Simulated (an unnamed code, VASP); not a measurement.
## AgI: VASP beside the unnamed code

```
CELL_PARAMETERS angstrom
-2.27931 2.27931 3.22756
2.27931 -2.27931 3.22756
2.27931 2.27931 -3.22756
ATOMIC_POSITIONS crystal
Ag 0.25000 0.75000 0.50000
I 0.00000 0.00000 0.00000
```

Alike in both runs: functional PBEsol; k mesh 8 × 8 × 8; occupations gaussian, width 0.02 eV; no spin polarisation.

The unnamed code relaxed the structure, and its values are those at the end. VASP's run is a single point on that final structure, the one shown.

|  | VASP | unnamed code |
| --- | --- | --- |
| version | VASP 6.6.1 | unnamed code |
| potentials or method | VASP PAW PBE potentials, release 64 (Ag, I), cutoff 500 eV | scalar-relativistic, plane waves, PAW |
| valence electrons in the cell | 18 | 36 |

```csv
,VASP,unnamed code,unnamed code less VASP
gap on the k mesh at the Fermi level (eV),1.20,1.20,-0.003
least direct gap on the mesh (eV),1.20,1.20,-0.003
pressure (GPa),0.0,0.0,+0.03
```

VASP's potentials were made for PBE, not for PBEsol. With one functional, cell and mesh, what is left measures potentials, basis and numerics. VASP's potentials hold 18 valence electrons a cell and the unnamed code's 36, so a difference there can come from the potentials and not from the codes.

Neither program's run includes spin-orbit coupling.

How long it took:

|  | VASP | unnamed code |
| --- | --- | --- |
| wall time | not given | 4.6 s |
| run on | 1 core | 4 threads |
| processor | Intel Xeon 6975P-C (Granite Rapids) | Intel Xeon 6975P-C (Granite Rapids) |
| launch command | `mpirun -np 1 vasp_std > vasp.out` | `dft run input.yaml --threads 4 --pin off --max-ram 9216MiB --backend cpu --events-out ev --progress --plain --runs-dir out` |

Each time is that of a single run on a host shared with other jobs, which can slow it. The unnamed code's time covers its whole relaxation, of 2 steps. The unnamed code was a development build.
